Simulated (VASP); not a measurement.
Crystal: SnTe.

```
Sn Te
1.0
     0.00000    3.18581    3.18581
     3.18581    0.00000    3.18581
     3.18581    3.18581    0.00000
Sn Te
1 1
Direct
  0.00000 0.00000 0.00000
  0.50000 0.50000 0.50000
```

| Quantity | Value |
| --- | --- |
| Program | VASP 6.6.1 |
| Task | relaxation of cell and atoms |
| Functional | LDA |
| Potentials or basis | VASP PAW LDA potentials, release 64 (Sn_d, Te) |
| Cutoff | 500 eV |
| k mesh | 12 × 12 × 12 |
| Occupations | gaussian, width 0.1 eV |
| Spin | no spin polarisation |

At the start: pressure -2.8 GPa; volume 32.33 Å³/atom.

Problem. How do energy, volume and symmetry change on relaxing?

Solution. Over 3 steps the energy falls by 18.3 meV/atom and the volume is 30.35 Å³/atom (-6.1 %); space group Fm-3m (No. 225, to 0.1 Å) before and after.

The path:
```
step  energy change (eV)  largest force (eV/Å)  pressure (GPa)  volume (Å³)
   1              0.0000                0.0000           -2.80        64.67
   2             -0.0329                0.0000            1.03        59.52
   3             -0.0366                0.0000            0.00        60.70
```

Final structure:
```
Sn Te
1.0
     0.00000    3.11921    3.11921
     3.11921    0.00000    3.11921
     3.11921    3.11921    0.00000
Sn Te
1 1
Direct
  0.00000 0.00000 0.00000
  0.50000 0.50000 0.50000
```

Cost: the LDA cell relaxation behind this (2 atoms in its input) took 2 min of wall time on one MPI rank of Intel Xeon 8481C. Launch command: `mpirun -np 1 vasp_std > vasp.out`. The host was shared with other jobs.
